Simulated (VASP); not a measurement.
# YW2Se5I3 (P6/mmm) in VASP: single point with PBE

Aim: the single point of YW2Se5I3 with PBE.

All numbers are computed with VASP 6.6.1; they aren't measurements. Logs are shortened: lines on timing, memory, paths and dates and some standing lists are left out, and cuts for length are marked.

### 1 The cell of the first run

The structure is hexagonal, space group P6/mmm (No. 191). Conventional cell: a = 6.893 Å, b = 6.893 Å, c = 8.354 Å, α = 90.00°, β = 90.00°, γ = 120.00°. Within 3.2 Å of Y (site symmetry 6/mmm) lie 2 W at 2.44 Å. W (site symmetry 6mm) has 1 Y at 2.44 Å within 3.2 Å. Se (site symmetry -6m2) has 3 I at 1.99 Å within 2.6 Å. Within 4.7 Å of Se (site symmetry mmm) lie 2 Y at 3.45 Å and 8 Se at 3.45 to 4.63 Å and 2 I at 4.18 Å and 4 W at 4.22 Å. Within 2.6 Å of I (site symmetry mmm) lie 2 Se at 1.99 Å.

The cell was generated, and may not be a known phase.

### 2 Single point, PBE

The input, INCAR:

```
SYSTEM = YW2Se5I3
PREC = Accurate
ENCUT = 500
EDIFF = 1E-6
ISMEAR = 0
SIGMA = 0.1
LREAL = .False.
LASPH = .True.
NELM = 120
ALGO = Normal
ISIF = 2
LWAVE = .False.
LCHARG = .True.
GGA = PE
LELF = .True.
LVHAR = .True.
NBANDS = 56
GGA_COMPAT = .False.
```

The input, KPOINTS:

```
Automatic mesh
0
Gamma
  3 3 2
  0 0 0
```

The input, POSCAR:

```
YW2Se5I3
1.0
    6.8929715800      0.0000000000      0.0000000000
   -3.4464857900      5.9694885000      0.0000000000
    0.0000000000      0.0000000000      8.3544673500
Y W Se I
1 2 5 3
Direct
    0.0000000000      0.0000000000      0.5000000000
    0.0000000000      0.0000000000      0.2075013300
    0.0000000000      0.0000000000      0.7924986700
    0.3333333300      0.6666666700      0.0000000000
    0.6666666700      0.3333333300      0.0000000000
    0.5000000000      0.0000000000      0.5000000000
    0.0000000000      0.5000000000      0.5000000000
    0.5000000000      0.5000000000      0.5000000000
    0.5000000000      0.0000000000      0.0000000000
    0.0000000000      0.5000000000      0.0000000000
    0.5000000000      0.5000000000      0.0000000000
```

Potentials or basis: VASP PAW PBE potentials, release 64 (Y_sv, W_sv, Se, I).

Run with:

```bash
> cat potpaw_PBE.64/Y_sv/POTCAR potpaw_PBE.64/W_sv/POTCAR potpaw_PBE.64/Se/POTCAR potpaw_PBE.64/I/POTCAR > POTCAR
> mpirun -np 1 vasp_std > vasp.out
```

OUTCAR:

```text
SYSTEM = YW2Se5I3
   PREC = Accurate
   ENCUT = 500
   EDIFF = 1E-6
   ISMEAR = 0
   LREAL = .False.
   LASPH = .True.
   NELM = 120
   ISIF = 2
   GGA = PE

 ion  position               nearest neighbor table
   1  0.000  0.000  0.500-   2 2.44   3 2.44   6 3.45   6 3.45   8 3.45   7 3.45   7 3.45   8 3.45

   2  0.000  0.000  0.208-   1 2.44   3 3.47
   3  0.000  0.000  0.792-   1 2.44   2 3.47
   4  0.333  0.667  0.000-  10 1.99   9 1.99  11 1.99
   5  0.667  0.333  0.000-  10 1.99   9 1.99  11 1.99
   6  0.500  0.000  0.500-   1 3.45   1 3.45
   7  0.000  0.500  0.500-   1 3.45   1 3.45
   8  0.500  0.500  0.500-   1 3.45   1 3.45
   9  0.500  0.000  0.000-   4 1.99   5 1.99  10 3.45  11 3.45  11 3.45  10 3.45
  10  0.000  0.500  0.000-   4 1.99   5 1.99  11 3.45  11 3.45   9 3.45   9 3.45
  11  0.500  0.500  0.000-   4 1.99   5 1.99  10 3.45  10 3.45   9 3.45   9 3.45

  LATTYP: Found a hexagonal cell.
 ALAT       =     6.8929715800
 C/A-ratio  =     1.2120269543

  Lattice vectors:

 A1 = (   6.8929715800,   0.0000000000,   0.0000000000)
 A2 = (  -3.4464857900,   5.9694885000,   0.0000000000)
 A3 = (   0.0000000000,   0.0000000000,   8.3544673500)

Analysis of symmetry for initial positions (statically):
=====================================================================
 Subroutine PRICEL returns:
 Original cell was already a primitive cell.

 Routine SETGRP: Setting up the symmetry group for a
 hexagonal supercell.

 Subroutine GETGRP returns: Found 24 space group operations
 (whereof 24 operations were pure point group operations)
 out of a pool of 24 trial point group operations.

The static configuration has the point symmetry D_6h.

Analysis of symmetry for dynamics (positions and initial velocities):
=====================================================================
 Subroutine PRICEL returns:
 Original cell was already a primitive cell.

 Routine SETGRP: Setting up the symmetry group for a
 hexagonal supercell.

 Subroutine GETGRP returns: Found 24 space group operations
 (whereof 24 operations were pure point group operations)
 out of a pool of 24 trial point group operations.

The dynamic configuration has the point symmetry D_6h.

 Subroutine INISYM returns: Found 24 space group operations
 (whereof 24 operations are pure point group operations),
 and found     1 'primitive' translations

----------------------------------------------------------------------------------------

                                     Primitive cell

  volume of cell :     343.7656

  direct lattice vectors                    reciprocal lattice vectors
     6.892971580  0.000000000  0.000000000     0.145075312  0.083759270  0.000000000
    -3.446485790  5.969488500  0.000000000     0.000000000  0.167518540  0.000000000
     0.000000000  0.000000000  8.354467350     0.000000000  0.000000000  0.119696440

  length of vectors
     6.892971580  6.892971584  8.354467350     0.167518540  0.167518540  0.119696440

  position of ions in fractional coordinates (direct lattice)
     0.000000000  0.000000000  0.500000000
     0.000000000  0.000000000  0.207501330
     0.000000000  0.000000000  0.792498670
     0.333333330  0.666666670  0.000000000
     0.666666670  0.333333330  0.000000000
     0.500000000  0.000000000  0.500000000
     0.000000000  0.500000000  0.500000000
     0.500000000  0.500000000  0.500000000
     0.500000000  0.000000000  0.000000000
     0.000000000  0.500000000  0.000000000
     0.500000000  0.500000000  0.000000000

  ion indices of the primitive-cell ions
   primitive index   ion index
                 1           1
                 2           2
                 3           3
                 4           4
                 5           5
                 6           6
                 7           7
                 8           8
                 9           9
                10          10
                11          11

----------------------------------------------------------------------------------------

 KPOINTS: Automatic mesh

Automatic generation of k-mesh.
 Grid dimensions read from file:
 generate k-points for:    3    3    2

 Generating k-lattice:

  Cartesian coordinates                     Fractional coordinates (reciprocal lattice)
     0.048358437  0.027919757  0.000000000     0.333333333  0.000000000  0.000000000
     0.000000000  0.055839513  0.000000000     0.000000000  0.333333333  0.000000000
     0.000000000  0.000000000  0.059848220     0.000000000  0.000000000  0.500000000

  Length of vectors
     0.055839513  0.055839513  0.059848220

  Shift w.r.t. Gamma in fractional coordinates (k-lattice)
     0.000000000  0.000000000  0.000000000

 Subroutine IBZKPT returns following result:
 ===========================================

 Found      6 irreducible k-points:

 Following reciprocal coordinates:
            Coordinates               Weight
  0.000000  0.000000  0.000000      1.000000
  0.333333 -0.000000  0.000000      6.000000
  0.333333  0.333333  0.000000      2.000000
  0.000000  0.000000  0.500000      1.000000
  0.333333 -0.000000  0.500000      6.000000
  0.333333  0.333333  0.500000      2.000000
   k-points           NKPTS =      6   k-points in BZ     NKDIM =      6   number of bands    NBANDS=     56
   number of dos      NEDOS =    301   number of ions     NIONS =     11
   total plane-waves  NPLWV = 160000
   dimension x,y,z NGX =    50 NGY =   50 NGZ =   64
   dimension x,y,z NGXF=   100 NGYF=  100 NGZF=  128
   ions per type =               1   2   5   3
   NGX,Y,Z   is equivalent  to a cutoff of  12.06, 12.06, 12.74 a.u.
   NGXF,Y,Z  is equivalent  to a cutoff of  24.12, 24.12, 25.47 a.u.
 SYSTEM =  YW2Se5I3
   PREC   = accura    normal or accurate (medium, high low for compatibility)
   ISTART =      0    job   : 0-new  1-cont  2-samecut
   ICHARG =      2    charge: 1-file 2-atom 10-const
   ISPIN  =      1    spin polarized calculation?
   LNONCOLLINEAR =      F non collinear calculations
   LSORBIT =      F    spin-orbit coupling
   LASPH  =      T    aspherical Exc in radial PAW
   ENCUT  =  500.0 eV  36.75 Ry    6.06 a.u.  12.57 12.57 15.23*2*pi/ulx,y,z
   NELM   =    120;   NELMIN=  2; NELMDL= -5     # of ELM steps
   EDIFF  = 0.1E-05   stopping-criterion for ELM
   LREAL  =      F    real-space projection
   EDIFFG = 0.1E-04   stopping-criterion for IOM
   NSW    =      0    number of steps for IOM
   IBRION =     -1    ionic relax: 0-MD 1-quasi-New 2-CG
   NFREE  =      0    steps in history (QN), initial steepest desc. (CG)
   ISIF   =      2    stress and relaxation
   ISYM   =      2    0-nonsym 1-usesym 2-fastsym
   POTIM  = 0.5000    time-step for ionic-motion
   TEBEG  =    0.0;   TEEND  =   0.0 temperature during run
   PSTRESS=    0.0 pullay stress
   NELECT =      90.0000    total number of electrons
   NUPDOWN=      -1.0000    fix difference up-down
   EMIN   =  10.00;   EMAX   =-10.00  energy-range for DOS
   EFERMI =   0.00;   METHOD = LEGACY
   ISMEAR =     0;   SIGMA  =   0.10  broadening in eV -4-tet -1-fermi 0-gaus
   EFERMI_NEDOS =   21; number of points for ismear=-14 and -15
   IALGO  =     38    algorithm
   IMIX   =      4    mixing-type and parameters
     AMIX     =   0.40;   BMIX     =  1.00
     AMIX_MAG =   1.60;   BMIX_MAG =  1.00
  volume/ion in A,a.u.               =      31.25       210.89
  Fermi-wavevector in a.u.,A,eV,Ry     =   1.047293  1.979097 14.923178  1.096823
  Thomas-Fermi vector in A             =   2.182167
   LORBIT       =      0    0 simple, 1 ext, 2 COOP (PROOUT), +10 PAW based schemes
   GGA     = PE    functional components
   LHFCALC =     F    Hartree Fock is set to
   AEXX    =    0.0000 exact exchange contribution
   IVDW    =     0    specifies the selected vdW correction
   LEPSILON=     F    determine dielectric tensor
   LRPA    =     F    only Hartree local field effects (RPA)
 non-spin polarized calculation
 Gauss-broadening in eV      SIGMA  =   0.10
  energy-cutoff  :      500.00
  volume of cell :      343.77
 maximum number of plane-waves:      8779
 NGX is ok and might be reduce to    50

 number of electron      89.9999996 magnetization

 Free energy of the ion-electron system (eV)
  ---------------------------------------------------
  ext. energy  EPLUGINS =         0.00000000
  ---------------------------------------------------
  free energy    TOTEN  =        -5.49478296 eV

  energy without entropy =       -5.35632868  energy(sigma->0) =       -5.42555582

 E-fermi :   3.8975     XC(G=0):  -8.8338

 val. band max:        3.8938993568   @ k =   0.0000   0.0000   0.0000
 cond. band min:       3.8980973994   @ k =   0.3333   0.3333   0.0000
 fundamental gap:      0.0041980426
 Fermi energy:         3.8975481860

 k-point     1 :       0.0000    0.0000    0.0000
  band No.  band energies     occupation
      1     -70.2019      2.00000
      2     -70.2009      2.00000
      3     -37.6625      2.00000
      4     -34.5164      2.00000
      5     -34.5164      2.00000
      6     -34.5130      2.00000
[... 48 lines left out ...]
     55       5.6841      0.00000
     56       6.3806      0.00000

 k-point     2 :       0.3333   -0.0000    0.0000
  band No.  band energies     occupation
      1     -70.2019      2.00000
      2     -70.2009      2.00000
      3     -37.6625      2.00000
      4     -34.5164      2.00000
      5     -34.5164      2.00000
      6     -34.5130      2.00000
[... 48 lines left out ...]
     55       6.4237      0.00000
     56       6.4382      0.00000
[... 175 lines left out ...]
     55       6.6701      0.00000
     56       6.9489      0.00000

 k-point     6 :       0.3333    0.3333    0.5000
  band No.  band energies     occupation
      1     -70.2019      2.00000
      2     -70.2009      2.00000
      3     -37.6619      2.00000
      4     -34.5160      2.00000
      5     -34.5160      2.00000
      6     -34.5134      2.00000
[... 48 lines left out ...]
     55       6.4571      0.00000
     56       6.4571      0.00000

------------------------ aborting loop because EDIFF is reached ----------------------------------------

  FORCE on cell =-STRESS in cart. coord.  units (eV):
  Direction    XX          YY          ZZ          XY          YZ          ZX
  --------------------------------------------------------------------------------------
  -------------------------------------------------------------------------------------
  Total      121.3065747    121.3065749     -3.6897767      0.0000000      0.0000000     -0.0000000
  in kB      565.3697245    565.3697253    -17.1968260      0.0000000      0.0000000     -0.0000000
  external PRESSURE =     371.1808746 kB  Pullay stress =       0.0000000 kB

 VOLUME and BASIS-vectors are now :
 -----------------------------------------------------------------------------
  energy-cutoff  :      500.00
  volume of cell :      343.77
      direct lattice vectors                 reciprocal lattice vectors
     6.892971580  0.000000000  0.000000000     0.145075312  0.083759270  0.000000000
    -3.446485790  5.969488500  0.000000000     0.000000000  0.167518540  0.000000000
     0.000000000  0.000000000  8.354467350     0.000000000  0.000000000  0.119696440

 POSITION                                       TOTAL-FORCE (eV/Angst)
 -----------------------------------------------------------------------------------
      0.00000      0.00000      4.17723         0.000000      0.000000      0.000000
      0.00000      0.00000      1.73356         0.000000      0.000000     -3.140185
      0.00000      0.00000      6.62090         0.000000     -0.000000      3.140185
     -0.00000      3.97966      0.00000         0.000000      0.000000     -0.000000
      3.44649      1.98983      0.00000        -0.000000     -0.000000      0.000000
      3.44649      0.00000      4.17723         0.000000      0.000000      0.000000
     -1.72324      2.98474      4.17723         0.000000      0.000000      0.000000
      1.72324      2.98474      4.17723         0.000000      0.000000      0.000000
      3.44649      0.00000      0.00000         0.000000      0.000000      0.000000
     -1.72324      2.98474      0.00000         0.000000      0.000000      0.000000
      1.72324      2.98474      0.00000         0.000000      0.000000      0.000000
 -----------------------------------------------------------------------------------
    total drift:                               -0.000000      0.000000     -0.000000

  FREE ENERGIE OF THE ION-ELECTRON SYSTEM (eV)
  ---------------------------------------------------
  free  energy   TOTEN  =        -5.4947829567 eV

  energy  without entropy=       -5.3563286837  energy(sigma->0) =       -5.42555582
```

Wall time 3.6 min (1 thread of Intel Xeon (Emerald Rapids), shared host); peak memory 0.46 GiB.

Results:

```
Free energy            : -5.4948 eV
Pressure               : 37.1 GPa
Largest force          : 3.140 eV/Å
Band gap on the k mesh : zero (bands 45 and 46 overlap by 0.22 eV)
```

Forces on the atoms (eV/Å):
```
Y    0.000  0.000  0.000
W    0.000  0.000 -3.140
W    0.000  0.000  3.140
Se   0.000  0.000  0.000
Se   0.000  0.000  0.000
Se   0.000  0.000  0.000
Se   0.000  0.000  0.000
Se   0.000  0.000  0.000
I    0.000  0.000  0.000
I    0.000  0.000  0.000
I    0.000  0.000  0.000
```

Caveat: the k points lie up to 0.38 Å⁻¹ apart; spin-orbit coupling is left out, which moves the levels of the heavy elements; forces of over 1 eV/Å act on the atoms, so gaps and moduli don't describe the material at rest.
